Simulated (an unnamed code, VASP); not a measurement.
One calculation of Mo2C, two programs

```xyz
3
Lattice="2.9741 0.0000 0.0000 -1.4870 2.5756 0.0000 0.0000 0.0000 30.0000" Properties=species:S:1:pos:R:3 pbc="T T T"
Mo    0.0000    1.7171   16.1710
Mo    1.4870    0.8585   13.8290
C     0.0000    0.0000   15.0000
```

Alike in both runs: functional PBE; dispersion D3(BJ); k mesh 9 × 9 × 1; occupations gaussian, width 0.1 eV; no spin polarisation.

The unnamed code relaxed the structure, and its values are those at the end. VASP's run is a single point on that final structure, the one shown.

|  | VASP | unnamed code |
| --- | --- | --- |
| version | VASP 6.6.1 | unnamed code |
| potentials or method | VASP PAW PBE potentials, release 64 (Mo_sv, C) | scalar-relativistic, plane waves, PAW |
| plane-wave cutoff (eV) | 520 | 420 |
| valence electrons in the cell | 32 | 32 |

The unnamed code gave:

```
gap on the k mesh at the Fermi level (eV) : none
rms of the force components (eV/Å)        : 0.001
```

Q: Which values does VASP return?

A: gap on the k mesh at the Fermi level (eV): none; rms of the force components (eV/Å): 0.018.

A gap of «none» marks a metal or a gap that the smearing closes.

Cost of the runs:

|  | unnamed code | VASP |
| --- | --- | --- |
| wall time | 29 s | not given |
| run on | 1 thread | 1 core |
| processor | Arm Neoverse V2 | Intel Xeon (Emerald Rapids) |
| launch command | `dft run input.yaml --threads 1 --pin off --max-ram 3072MiB --backend cpu --events-out ev --progress --plain --runs-dir out` | `mpirun -np 1 vasp_std > vasp.out` |

Each time is that of a single run on a host shared with other jobs, which can slow it. The unnamed code's time covers its whole relaxation, of 7 steps. The unnamed code was a development build. These times show the scale of the cost.
